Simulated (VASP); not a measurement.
# Mg7Se (P6/mmm) in VASP: notebook

The runs below take Mg7Se through relaxation of cell and atoms, single point, with PBE.

Everything below comes from runs of VASP 6.6.1. Logs are shortened: lines on timing, memory, paths and dates and some standing lists are left out, and cuts for length are marked.

### 1 The cell of the first run

Symmetry: P6/mmm, No. 191, hexagonal system. The conventional cell has a = 6.314 Å, b = 6.314 Å, c = 4.723 Å, α = 90.00°, β = 90.00°, γ = 120.00°. Within 2.6 Å of Mg (site symmetry m2m) lie 3 Mg at 1.98 to 2.36 Å and 1 Se at 1.98 Å. Mg (site symmetry 6/mmm) has 2 Se at 2.36 Å and 12 Mg at 3.08 Å within 3.1 Å. Se (site symmetry 6/mmm) has 8 Mg at 1.98 to 2.36 Å within 2.6 Å.

The cell was generated, and may not be a known phase.

### 2 Relaxation of cell and atoms, PBE

File INCAR:

```
SYSTEM = Mg7Se
PREC = Accurate
ENCUT = 600
EDIFF = 1E-7
ISMEAR = 0
SIGMA = 0.2
LREAL = .False.
LASPH = .True.
NELM = 120
ALGO = Normal
ISIF = 3
LWAVE = .False.
LCHARG = .False.
GGA = PE
IBRION = 2
NSW = 36
EDIFFG = -0.08
GGA_COMPAT = .False.
NELMIN = 4
```

File KPOINTS:

```
regular mesh
0
Gamma
  3 3 4
  0 0 0
```

File POSCAR:

```
Mg7Se
1.0
    6.3140174500      0.0000000000      0.0000000000
   -3.1570087200      5.4680995100      0.0000000000
    0.0000000000      0.0000000000      4.7230061000
Mg Se
7 1
Direct
    0.3134387900      0.0000000000      0.5000000000
    0.0000000000      0.3134387900      0.5000000000
    0.6865612100      0.6865612100      0.5000000000
    0.6865612100      0.0000000000      0.5000000000
    0.0000000000      0.6865612100      0.5000000000
    0.3134387900      0.3134387900      0.5000000000
    0.0000000000      0.0000000000      0.0000000000
    0.0000000000      0.0000000000      0.5000000000
```

Potentials or basis: VASP PAW PBE potentials, release 64 (Mg, Se).

Launch:

```console
$ cat potpaw_PBE.64/Mg/POTCAR potpaw_PBE.64/Se/POTCAR > POTCAR
$ mpirun -np 1 vasp_std > vasp.out
```

OUTCAR:

```text
SYSTEM = Mg7Se
   PREC = Accurate
   ENCUT = 600
   EDIFF = 1E-7
   ISMEAR = 0
   LREAL = .False.
   LASPH = .True.
   NELM = 120
   ISIF = 3
   GGA = PE
   IBRION = 2
   NSW = 36
   EDIFFG = -0.08
   NELMIN = 4

 ion  position               nearest neighbor table
   1  0.313  0.000  0.500-   6 1.98   8 1.98   5 1.98   4 2.36   7 3.08   7 3.08   2 3.43   3 3.43

   2  0.000  0.313  0.500-   8 1.98   6 1.98   4 1.98   5 2.36   7 3.08   7 3.08   1 3.43   3 3.43

   3  0.687  0.687  0.500-   4 1.98   5 1.98   8 1.98   6 2.36   7 3.08   7 3.08   2 3.43   1 3.43

   4  0.687  0.000  0.500-   3 1.98   8 1.98   2 1.98   1 2.36   7 3.08   7 3.08   5 3.43   6 3.43

   5  0.000  0.687  0.500-   8 1.98   3 1.98   1 1.98   2 2.36   7 3.08   7 3.08   4 3.43   6 3.43

   6  0.313  0.313  0.500-   1 1.98   2 1.98   8 1.98   3 2.36   7 3.08   7 3.08   5 3.43   4 3.43

   7  0.000  0.000  0.000-   8 2.36   8 2.36   2 3.08   2 3.08   5 3.08   5 3.08   1 3.08   4 3.08
                             4 3.08   1 3.08   6 3.08   3 3.08   6 3.08   3 3.08
   8  0.000  0.000  0.500-   2 1.98   5 1.98   4 1.98   1 1.98   3 1.98   6 1.98   7 2.36   7 2.36

  LATTYP: Found a hexagonal cell.
 ALAT       =     6.3140174500
 C/A-ratio  =     0.7480191712

  Lattice vectors:

 A1 = (   6.3140174500,   0.0000000000,   0.0000000000)
 A2 = (  -3.1570087200,   5.4680995100,   0.0000000000)
 A3 = (   0.0000000000,   0.0000000000,   4.7230061000)

Analysis of symmetry for initial positions (statically):
=====================================================================
 Subroutine PRICEL returns:
 Original cell was already a primitive cell.

 Routine SETGRP: Setting up the symmetry group for a
 hexagonal supercell.

 Subroutine GETGRP returns: Found 24 space group operations
 (whereof 24 operations were pure point group operations)
 out of a pool of 24 trial point group operations.

The static configuration has the point symmetry D_6h.

Analysis of symmetry for dynamics (positions and initial velocities):
=====================================================================
 Subroutine PRICEL returns:
 Original cell was already a primitive cell.

 Routine SETGRP: Setting up the symmetry group for a
 hexagonal supercell.

 Subroutine GETGRP returns: Found 24 space group operations
 (whereof 24 operations were pure point group operations)
 out of a pool of 24 trial point group operations.

The dynamic configuration has the point symmetry D_6h.

 Subroutine INISYM returns: Found 24 space group operations
 (whereof 24 operations are pure point group operations),
 and found     1 'primitive' translations

----------------------------------------------------------------------------------------

                                     Primitive cell

  volume of cell :     163.0650

  direct lattice vectors                    reciprocal lattice vectors
     6.314017450  0.000000000  0.000000000     0.158377769  0.091439448  0.000000000
    -3.157008720  5.468099510  0.000000000     0.000000000  0.182878896  0.000000000
     0.000000000  0.000000000  4.723006100     0.000000000  0.000000000  0.211729559

  length of vectors
     6.314017450  6.314017446  4.723006100     0.182878896  0.182878896  0.211729559

  position of ions in fractional coordinates (direct lattice)
     0.313438790  0.000000000  0.500000000
     1.000000000  0.313438790  0.500000000
     0.686561210  0.686561210  0.500000000
     0.686561210  0.000000000  0.500000000
     1.000000000  0.686561210  0.500000000
     0.313438790  0.313438790  0.500000000
     0.000000000  0.000000000  0.000000000
     0.000000000  0.000000000  0.500000000

  ion indices of the primitive-cell ions
   primitive index   ion index
                 1           1
                 2           2
                 3           3
                 4           4
                 5           5
                 6           6
                 7           7
                 8           8

----------------------------------------------------------------------------------------

 KPOINTS: regular mesh

Automatic generation of k-mesh.
 Grid dimensions read from file:
 generate k-points for:    3    3    4

 Generating k-lattice:

  Cartesian coordinates                     Fractional coordinates (reciprocal lattice)
     0.052792590  0.030479816  0.000000000     0.333333333 -0.000000000  0.000000000
     0.000000000  0.060959632  0.000000000     0.000000000  0.333333333  0.000000000
     0.000000000  0.000000000  0.052932390     0.000000000  0.000000000  0.250000000

  Length of vectors
     0.060959632  0.060959632  0.052932390

  Shift w.r.t. Gamma in fractional coordinates (k-lattice)
     0.000000000  0.000000000  0.000000000

 Subroutine IBZKPT returns following result:
 ===========================================

 Found      9 irreducible k-points:

 Following reciprocal coordinates:
            Coordinates               Weight
  0.000000  0.000000  0.000000      1.000000
  0.333333  0.000000  0.000000      6.000000
  0.333333  0.333333  0.000000      2.000000
  0.000000  0.000000  0.250000      2.000000
  0.333333  0.000000  0.250000     12.000000
  0.333333  0.333333  0.250000      4.000000
  0.000000  0.000000  0.500000      1.000000
  0.333333  0.000000  0.500000      6.000000
  0.333333  0.333333  0.500000      2.000000
   k-points           NKPTS =      9   k-points in BZ     NKDIM =      9   number of bands    NBANDS=     15
   number of dos      NEDOS =    301   number of ions     NIONS =      8
   total plane-waves  NPLWV = 100000
   dimension x,y,z NGX =    50 NGY =   50 NGZ =   40
   dimension x,y,z NGXF=   100 NGYF=  100 NGZF=   80
   ions per type =               7   1
   NGX,Y,Z   is equivalent  to a cutoff of  13.16, 13.16, 14.08 a.u.
   NGXF,Y,Z  is equivalent  to a cutoff of  26.33, 26.33, 28.16 a.u.
 SYSTEM =  Mg7Se
   PREC   = accura    normal or accurate (medium, high low for compatibility)
   ISTART =      0    job   : 0-new  1-cont  2-samecut
   ICHARG =      2    charge: 1-file 2-atom 10-const
   ISPIN  =      1    spin polarized calculation?
   LNONCOLLINEAR =      F non collinear calculations
   LSORBIT =      F    spin-orbit coupling
   LASPH  =      T    aspherical Exc in radial PAW
   ENCUT  =  600.0 eV  44.10 Ry    6.64 a.u.  12.61 12.61  9.43*2*pi/ulx,y,z
   NELM   =    120;   NELMIN=  4; NELMDL= -5     # of ELM steps
   EDIFF  = 0.1E-06   stopping-criterion for ELM
   LREAL  =      F    real-space projection
   EDIFFG = -.8E-01   stopping-criterion for IOM
   NSW    =     36    number of steps for IOM
   IBRION =      2    ionic relax: 0-MD 1-quasi-New 2-CG
   NFREE  =      1    steps in history (QN), initial steepest desc. (CG)
   ISIF   =      3    stress and relaxation
   ISYM   =      2    0-nonsym 1-usesym 2-fastsym
   POTIM  = 0.5000    time-step for ionic-motion
   TEBEG  =    0.0;   TEEND  =   0.0 temperature during run
   PSTRESS=    0.0 pullay stress
   NELECT =      20.0000    total number of electrons
   NUPDOWN=      -1.0000    fix difference up-down
   EMIN   =  10.00;   EMAX   =-10.00  energy-range for DOS
   EFERMI =   0.00;   METHOD = LEGACY
   ISMEAR =     0;   SIGMA  =   0.20  broadening in eV -4-tet -1-fermi 0-gaus
   EFERMI_NEDOS =   21; number of points for ismear=-14 and -15
   IALGO  =     38    algorithm
   IMIX   =      4    mixing-type and parameters
     AMIX     =   0.40;   BMIX     =  1.00
     AMIX_MAG =   1.60;   BMIX_MAG =  1.00
  volume/ion in A,a.u.               =      20.38       137.55
  Fermi-wavevector in a.u.,A,eV,Ry     =   0.813388  1.537081  9.001622  0.661601
  Thomas-Fermi vector in A             =   1.923104
   LORBIT       =      0    0 simple, 1 ext, 2 COOP (PROOUT), +10 PAW based schemes
   GGA     = PE    functional components
   LHFCALC =     F    Hartree Fock is set to
   AEXX    =    0.0000 exact exchange contribution
   IVDW    =     0    specifies the selected vdW correction
   LEPSILON=     F    determine dielectric tensor
   LRPA    =     F    only Hartree local field effects (RPA)
 conjugate gradient relaxation of ions
 non-spin polarized calculation
 Gauss-broadening in eV      SIGMA  =   0.20
  energy-cutoff  :      600.00
  volume of cell :      163.06
 maximum number of plane-waves:      5467
 NGX is ok and might be reduce to    50

--------------------------------------- Ionic step        1  -------------------------------------------

 number of electron      20.0000001 magnetization

 Free energy of the ion-electron system (eV)
  ---------------------------------------------------
  ext. energy  EPLUGINS =         0.00000000
  ---------------------------------------------------
  free energy    TOTEN  =        19.86467075 eV

  energy without entropy =       19.93403657  energy(sigma->0) =       19.89935366

------------------------ aborting loop because EDIFF is reached ----------------------------------------

  FORCE on cell =-STRESS in cart. coord.  units (eV):
  Direction    XX          YY          ZZ          XY          YZ          ZX
  --------------------------------------------------------------------------------------
  -------------------------------------------------------------------------------------
  Total       99.6620562     99.6620562     10.3786209      0.0000001     -0.0000000      0.0000000
  in kB      979.2187754    979.2187748    101.9740194      0.0000009     -0.0000000      0.0000000
  external PRESSURE =     686.8038566 kB  Pullay stress =       0.0000000 kB
[... 107 lines left out ...]
  FREE ENERGIE OF THE ION-ELECTRON SYSTEM (eV)
  ---------------------------------------------------
  free  energy   TOTEN  =         6.2481710944 eV

  energy  without entropy=        6.4442841719  energy(sigma->0) =        6.34622763

 E-fermi :  -0.0609     XC(G=0):  -6.1906

 val. band max:       -0.0652874092   @ k =   0.3333   0.0000   0.5000
 cond. band min:      -0.0046037317   @ k =   0.0000   0.0000   0.2500
 fundamental gap:      0.0606836774
 Fermi energy:        -0.0608964751

 k-point     1 :       0.0000    0.0000    0.0000
  band No.  band energies     occupation
      1     -13.8200      2.00000
      2      -4.5639      2.00000
      3      -4.5639      2.00000
      4      -4.4449      2.00000
      5      -3.9511      2.00000
      6      -2.4802      2.00000
      7      -2.4802      2.00000
      8      -0.7427      2.00000
      9      -0.5598      1.99958
     10      -0.5598      1.99958
     11      -0.4939      1.99780
     12       1.2370      0.00000
     13       1.2370      0.00000
     14       1.3222      0.00000
     15       2.3248      0.00000
[... 127 lines left out ...]
 k-point     9 :       0.3333    0.3333    0.5000
  band No.  band energies     occupation
      1     -13.7121      2.00000
      2      -5.6507      2.00000
      3      -4.3677      2.00000
      4      -4.3677      2.00000
      5      -2.4192      2.00000
      6      -2.1440      2.00000
      7      -2.1440      2.00000
      8      -0.6284      1.99994
      9      -0.6284      1.99994
     10      -0.3981      1.98288
     11      -0.2407      1.79653
     12      -0.2407      1.79653
     13       0.1388      0.15796
     14       1.3815      0.00000
     15       1.4789      0.00000

[... ionic steps 4 to 8 ...]

--------------------------------------- Ionic step        9  -------------------------------------------

 number of electron      20.0000006 magnetization

------------------------ aborting loop because EDIFF is reached ----------------------------------------

  FORCE on cell =-STRESS in cart. coord.  units (eV):
  Direction    XX          YY          ZZ          XY          YZ          ZX
  --------------------------------------------------------------------------------------
  -------------------------------------------------------------------------------------
  Total        0.8560447      0.8560447     -0.0216890      0.0000000      0.0000000      0.0000000
  in kB        4.0550994      4.0550994     -0.1027411      0.0000000      0.0000000      0.0000000
  external PRESSURE =       2.6691526 kB  Pullay stress =       0.0000000 kB
[... 69 lines left out ...]
  energy  without entropy=       -9.5576548759  energy(sigma->0) =       -9.60513071

--------------------------------------- Ionic step       11  -------------------------------------------

 number of electron      20.0000003 magnetization

 Free energy of the ion-electron system (eV)
  ---------------------------------------------------
  ext. energy  EPLUGINS =         0.00000000
  ---------------------------------------------------
  free energy    TOTEN  =        -9.67148573 eV

  energy without entropy =       -9.58239671  energy(sigma->0) =       -9.62694122

 E-fermi :   0.1487     XC(G=0):  -6.3838

 val. band max:        0.1406289738   @ k =   0.3333   0.0000   0.0000
 cond. band min:       0.2637562188   @ k =   0.3333   0.3333   0.5000
 fundamental gap:      0.1231272450
 Fermi energy:         0.1487124497

 k-point     1 :       0.0000    0.0000    0.0000
  band No.  band energies     occupation
      1     -14.0793      2.00000
      2      -4.8993      2.00000
      3      -4.8993      2.00000
      4      -4.5936      2.00000
      5      -3.8056      2.00000
      6      -2.1961      2.00000
      7      -2.1961      2.00000
      8      -0.4376      1.99997
      9      -0.3997      1.99989
     10      -0.3997      1.99989
     11      -0.2748      1.99725
     12       1.4337      0.00000
     13       1.4337      0.00000
     14       1.5960      0.00000
     15       2.8014      0.00000
[... 177 lines left out ...]
  FREE ENERGIE OF THE ION-ELECTRON SYSTEM (eV)
  ---------------------------------------------------
  free  energy   TOTEN  =        -9.6714857346 eV

  energy  without entropy=       -9.5823967073  energy(sigma->0) =       -9.62694122

 reached required accuracy - stopping structural energy minimisation
```

Run time: 7.5 min. Hardware: 1 thread of Intel Xeon 8481C, shared host; peak memory 0.32 GiB.

What came out:

- Free energy: -9.6715 eV
- Relaxed volume: 43.26 Å³/atom
- Relaxed cell: a = 9.195 Å, b = 9.195 Å, c = 4.727 Å, α = 90.00°, β = 90.00°, γ = 120.00°
- Space group after relaxing (to 0.1 Å): P6/mmm (No. 191)
- Energy gained by relaxing: 3692.0 meV/atom
- Ionic steps: 11
- Pressure after relaxing: 0.0 GPa
- Largest force after relaxing: 0.020 eV/Å
- Band gap on the k mesh: zero (bands 10 and 11 overlap by 0.66 eV)

Forces in eV/Å, atoms in the order of the input:
```
Mg  -0.020  0.000  0.000
Mg   0.010 -0.017  0.000
Mg   0.010  0.017  0.000
Mg   0.020  0.000  0.000
Mg  -0.010  0.017  0.000
Mg  -0.010 -0.017  0.000
Mg   0.000  0.000  0.000
Se   0.000  0.000  0.000
```

Stress tensor (GPa, compression positive):
```
-0.01  0.00  0.00
 0.00 -0.01  0.00
 0.00  0.00  0.15
```

Step by step:
```tsv
step	energy change (eV)	largest force (eV/Å)	pressure (GPa)	volume (Å³)
1	0.0000	13.4443	68.68	163.06
2	-10.2407	13.8265	5.62	444.12
3	-13.6165	12.2919	5.56	405.21
4	-15.9724	11.1823	5.60	375.67
5	-21.7613	7.3548	9.89	257.25
6	-29.3331	0.4950	-0.72	370.44
7	-29.3357	0.4673	-0.78	372.72
8	-29.4274	0.3946	-0.46	359.62
9	-29.4928	0.2382	0.27	338.22
10	-29.5173	0.1540	0.18	340.90
11	-29.5362	0.0198	0.05	346.10
```

Final structure:
```
CELL_PARAMETERS angstrom
9.19464 0.00000 0.00000
-4.59732 7.96279 0.00000
0.00000 0.00000 4.72720
ATOMIC_POSITIONS crystal
Mg 0.33499 0.00000 0.50000
Mg 0.00000 0.33499 0.50000
Mg 0.66501 0.66501 0.50000
Mg 0.66501 0.00000 0.50000
Mg 0.00000 0.66501 0.50000
Mg 0.33499 0.33499 0.50000
Mg 0.00000 0.00000 0.00000
Se 0.00000 0.00000 0.50000
```

Caveat: the k points lie up to 0.33 Å⁻¹ apart in the final cell, too coarse for converged energies and pressures of a metal; the volume moved by over 15 % at a fixed basis, so the end points are rough; semilocal functionals underestimate gaps, and a narrow one can read as zero.

(Continued in part 2 of 2.)

The gap in the log of VASP goes by the Fermi energy; the results here count the filled bands.